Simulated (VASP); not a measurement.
# BaF2 (Pnma) in VASP: a series of runs, part 2 of 3

VASP 6.6.1. Earlier steps stand in the parts before.

### 3 Electric field gradients, r2SCAN

Input file POSCAR:

```
BaF2
1.0
    6.7135266200      0.0000000000      0.0000000000
    0.0000000000      4.0526089100      0.0000000000
    0.0000000000      0.0000000000      7.9785111900
Ba F
4 8
Direct
    0.2491609600      0.7500000000      0.1167905900
    0.2508390400      0.2500000000      0.6167905900
    0.7508390400      0.2500000000      0.8832094100
    0.7491609600      0.7500000000      0.3832094100
    0.0304082600      0.2500000000      0.3295860700
    0.6423202700      0.2500000000      0.5693078000
    0.9695917400      0.7500000000      0.6704139300
    0.3576797300      0.7500000000      0.4306922000
    0.4695917400      0.7500000000      0.8295860700
    0.8576797300      0.7500000000      0.0693078000
    0.1423202700      0.2500000000      0.9306922000
    0.5304082600      0.2500000000      0.1704139300
```

Input file INCAR.step1:

```
PREC = Accurate
ENCUT = 520
ISMEAR = -1
SIGMA = 0.02
LREAL = False
LASPH = True
NELM = 100
NBANDS = 60
GGA = PE
ALGO = Normal
EDIFF = 1E-4
LWAVE = True
LCHARG = False
```

Input file INCAR.step2:

```
PREC = Accurate
ENCUT = 520
EDIFF = 1E-8
ISMEAR = -1
SIGMA = 0.02
LREAL = False
LASPH = True
NELM = 100
ALGO = Normal
ISIF = 2
LWAVE = False
LCHARG = False
METAGGA = R2SCAN
LMIXTAU = True
LEFG = True
NBANDS = 60
ISTART = 1
```

Input file KPOINTS:

```
Automatic mesh
0
Gamma
  3 5 3
```

Potentials or basis: VASP PAW PBE potentials, release 64 (Ba_sv, F).

Started as:

```
$ cat potpaw_PBE.64/Ba_sv/POTCAR potpaw_PBE.64/F/POTCAR > POTCAR
$ cp INCAR.step1 INCAR
$ mpirun -np 1 vasp_std > vasp.out
$ cp INCAR.step2 INCAR
$ mpirun -np 1 vasp_std > vasp.out
```

OUTCAR:

```text
PREC = Accurate
   ENCUT = 520
   EDIFF = 1E-8
   ISMEAR = -1
   LREAL = False
   LASPH = True
   NELM = 100
   ISIF = 2
   METAGGA = R2SCAN
   ISTART = 1

 ion  position               nearest neighbor table
   1  0.249  0.750  0.117-   8 2.61  11 2.61  11 2.61  10 2.66   9 2.73  12 2.80  12 2.80   5 3.02
                             5 3.02   4 3.97   4 3.97   3 4.33   3 4.33   3 4.35   3 4.35   2 4.47
   2  0.251  0.250  0.617-  11 2.61   8 2.61   8 2.61   6 2.66   5 2.73   7 2.80   7 2.80   9 3.02
                             9 3.02   3 3.97   3 3.97   4 4.33   4 4.33   4 4.35   4 4.35   1 4.47
   3  0.751  0.250  0.883-   6 2.61  10 2.61  10 2.61  11 2.66  12 2.73   9 2.80   9 2.80   7 3.02
                             7 3.02   2 3.97   2 3.97   1 4.33   1 4.33   1 4.35   1 4.35   4 4.47
   4  0.749  0.750  0.383-  10 2.61   6 2.61   6 2.61   8 2.66   7 2.73   5 2.80   5 2.80  12 3.02
                            12 3.02   1 3.97   1 3.97   2 4.33   2 4.33   2 4.35   2 4.35   3 4.47
   5  0.030  0.250  0.330-   2 2.73   4 2.80   4 2.80   1 3.02   1 3.02
   6  0.642  0.250  0.569-   3 2.61   4 2.61   4 2.61   2 2.66
   7  0.970  0.750  0.670-   4 2.73   2 2.80   2 2.80   3 3.02   3 3.02
   8  0.358  0.750  0.431-   1 2.61   2 2.61   2 2.61   4 2.66
   9  0.470  0.750  0.830-   1 2.73   3 2.80   3 2.80   2 3.02   2 3.02
  10  0.858  0.750  0.069-   4 2.61   3 2.61   3 2.61   1 2.66
  11  0.142  0.250  0.931-   2 2.61   1 2.61   1 2.61   3 2.66
  12  0.530  0.250  0.170-   3 2.73   1 2.80   1 2.80   4 3.02   4 3.02

  LATTYP: Found a simple orthorhombic cell.
 ALAT       =     4.0526089100
 B/A-ratio  =     1.6565937570
 C/A-ratio  =     1.9687345528

  Lattice vectors:

 A1 = (   0.0000000000,  -4.0526089100,   0.0000000000)
 A2 = (   6.7135266200,   0.0000000000,   0.0000000000)
 A3 = (   0.0000000000,   0.0000000000,   7.9785111900)

Analysis of symmetry for initial positions (statically):
=====================================================================
 Subroutine PRICEL returns:
 Original cell was already a primitive cell.

 Routine SETGRP: Setting up the symmetry group for a
 simple orthorhombic supercell.

 Subroutine GETGRP returns: Found  8 space group operations
 (whereof  2 operations were pure point group operations)
 out of a pool of  8 trial point group operations.

The static configuration has the point symmetry S_2 .
 The point group associated with its full space group is D_2h.

Analysis of symmetry for dynamics (positions and initial velocities):
=====================================================================
 Subroutine PRICEL returns:
 Original cell was already a primitive cell.

 Routine SETGRP: Setting up the symmetry group for a
 simple orthorhombic supercell.

 Subroutine GETGRP returns: Found  8 space group operations
 (whereof  2 operations were pure point group operations)
 out of a pool of  8 trial point group operations.

The dynamic configuration has the point symmetry S_2 .
 The point group associated with its full space group is D_2h.

 Subroutine INISYM returns: Found  8 space group operations
 (whereof  2 operations are pure point group operations),
 and found     1 'primitive' translations

[... 162 lines left out ...]
      5     -22.6884      2.00000
      6     -22.6015      2.00000
[... 745 lines left out ...]
     59       8.5830      0.00000
     60       8.8230      0.00000

------------------------ aborting loop because EDIFF is reached ----------------------------------------

  FORCE on cell =-STRESS in cart. coord.  units (eV):
  Direction    XX          YY          ZZ          XY          YZ          ZX
  --------------------------------------------------------------------------------------
  -------------------------------------------------------------------------------------
  Total        0.1618969      0.2133051      0.1434758      0.0000000      0.0000000      0.0000000
  in kB        1.1949284      1.5743621      1.0589660      0.0000000      0.0000000      0.0000000
  external PRESSURE =       1.2760855 kB  Pullay stress =       0.0000000 kB

 VOLUME and BASIS-vectors are now :
 -----------------------------------------------------------------------------
  energy-cutoff  :      520.00
  volume of cell :      217.07
      direct lattice vectors                 reciprocal lattice vectors
     6.713526620  0.000000000  0.000000000     0.148953010  0.000000000  0.000000000
     0.000000000  4.052608910  0.000000000     0.000000000  0.246754627  0.000000000
     0.000000000  0.000000000  7.978511190     0.000000000  0.000000000  0.125336667

 POSITION                                       TOTAL-FORCE (eV/Angst)
 -----------------------------------------------------------------------------------
      1.67275      3.03946      0.93182        -0.009275     -0.000000     -0.006978
      1.68401      1.01315      4.92107         0.009275      0.000000     -0.006978
      5.04078      1.01315      7.04670         0.009275      0.000000      0.006978
      5.02951      3.03946      3.05744        -0.009275      0.000000      0.006978
      0.20415      1.01315      2.62961         0.008216     -0.000000      0.004156
      4.31223      1.01315      4.54223         0.003658     -0.000000     -0.007288
      6.50938      3.03946      5.34891        -0.008216      0.000000     -0.004156
      2.40129      3.03946      3.43628        -0.003658      0.000000      0.007288
      3.15262      3.03946      6.61886        -0.008216     -0.000000      0.004156
      5.75806      3.03946      0.55297        -0.003658      0.000000     -0.007288
      0.95547      1.01315      7.42554         0.003658     -0.000000      0.007288
      3.56091      1.01315      1.35965         0.008216     -0.000000     -0.004156
 -----------------------------------------------------------------------------------
    total drift:                                0.000000     -0.000000      0.000000

  FREE ENERGIE OF THE ION-ELECTRON SYSTEM (eV)
  ---------------------------------------------------
  free  energy   TOTEN  =      -180.0307341627 eV

  energy  without entropy=     -180.0307341627  energy(sigma->0) =     -180.03073416

 Electric field gradients (V/A^2)
---------------------------------------------------------------------
 ion       V_xx      V_yy      V_zz      V_xy      V_xz      V_yz
---------------------------------------------------------------------
   1      38.488     8.931   -47.419    -0.000   -64.018    -0.000
   2      38.488     8.931   -47.419     0.000    64.018     0.000
   3      38.488     8.931   -47.419     0.000   -64.018     0.000
   4      38.488     8.931   -47.419     0.000    64.018    -0.000
   5      -1.380     5.344    -3.964    -0.000    -7.876     0.000
   6       2.647    -7.282     4.635    -0.000    -6.155    -0.000
   7      -1.380     5.344    -3.964     0.000    -7.876     0.000
   8       2.647    -7.282     4.635    -0.000    -6.155     0.000
   9      -1.380     5.344    -3.964    -0.000     7.876     0.000
  10       2.647    -7.282     4.635     0.000     6.155     0.000
  11       2.647    -7.282     4.635     0.000     6.155     0.000
  12      -1.380     5.344    -3.964    -0.000     7.876    -0.000
---------------------------------------------------------------------

 Electric field gradients after diagonalization (V/A^2)
 (convention: |V_zz| > |V_xx| > |V_yy|)
----------------------------------------------------------------------
 ion       V_xx      V_yy      V_zz     asymmetry (V_yy - V_xx)/ V_zz
----------------------------------------------------------------------
   1      72.627     8.931   -81.558       0.781
   2      72.627     8.931   -81.558       0.781
   3      72.627     8.931   -81.558       0.781
   4      72.627     8.931   -81.558       0.781
   5       5.344     5.309   -10.653       0.003
   6      -7.282    -2.593     9.876       0.475
   7       5.344     5.309   -10.653       0.003
   8      -7.282    -2.593     9.876       0.475
   9       5.344     5.309   -10.653       0.003
  10      -7.282    -2.593     9.876       0.475
  11      -7.282    -2.593     9.876       0.475
  12       5.344     5.309   -10.653       0.003
----------------------------------------------------------------------

           NMR quadrupolar parameters

 Cq : quadrupolar parameter    Cq=e*Q*V_zz/h
 eta: asymmetry parameters     (V_yy - V_xx)/ V_zz
 Q  : nuclear electric quadrupole moment in mb (millibarn)
----------------------------------------------------------------------
 ion       Cq(MHz)       eta       Q (mb)
----------------------------------------------------------------------
   1      -0.197       0.781       1.000
   2      -0.197       0.781       1.000
   3      -0.197       0.781       1.000
   4      -0.197       0.781       1.000
   5      -0.026       0.003       1.000
   6       0.024       0.475       1.000
   7      -0.026       0.003       1.000
   8       0.024       0.475       1.000
   9      -0.026       0.003       1.000
  10       0.024       0.475       1.000
  11       0.024       0.475       1.000
  12      -0.026       0.003       1.000
----------------------------------------------------------------------
```

It took 13 min on 1 thread of Intel Xeon Platinum 8375C at 2.90GHz (Ice Lake), shared host; peak memory 0.38 GiB.

Results:

- Free energy: -180.0307 eV
- Pressure: 0.1 GPa
- Largest force: 0.012 eV/Å
- Band gap on the k mesh: 7.69 eV
- Largest electric field gradient by atom: Ba -81.6; F -10.7, +9.9 (each value once) V/Å²

Forces in eV/Å, atoms in the order of the input:
```
Ba  -0.009  0.000 -0.007
Ba   0.009  0.000 -0.007
Ba   0.009  0.000  0.007
Ba  -0.009  0.000  0.007
F    0.008  0.000  0.004
F    0.004  0.000 -0.007
F   -0.008  0.000 -0.004
F   -0.004  0.000  0.007
F   -0.008  0.000  0.004
F   -0.004  0.000 -0.007
F    0.004  0.000  0.007
F    0.008  0.000 -0.004
```

Levels at points of the mesh, in eV from the valence-band top:
```
           k point  band 46  band 47  band 48  band 49  band 50  band 51
(0.00, 0.00, 0.00)    -0.05    -0.05     0.00     7.69     7.82     8.55
```

Electric field gradients, principal values (V/Å²):
```
atom   least  middle  greatest (by size)
1 Ba   8.931  72.627             -81.558
2 Ba   8.931  72.627             -81.558
3 Ba   8.931  72.627             -81.558
4 Ba   8.931  72.627             -81.558
 5 F   5.309   5.344             -10.653
 6 F  -2.593  -7.282               9.876
 7 F   5.309   5.344             -10.653
 8 F  -2.593  -7.282               9.876
 9 F   5.309   5.344             -10.653
10 F  -2.593  -7.282               9.876
11 F  -2.593  -7.282               9.876
12 F   5.309   5.344             -10.653
```

Caveat: without QUAD_EFG the Cq values of the log hold for a quadrupole moment of 1 mb, not for the nuclei; the PAW data sets were made with another functional, which shifts forces and pressure a little; spin-orbit coupling is left out, which moves the levels of the heavy elements.

[end of part 2 of 3]
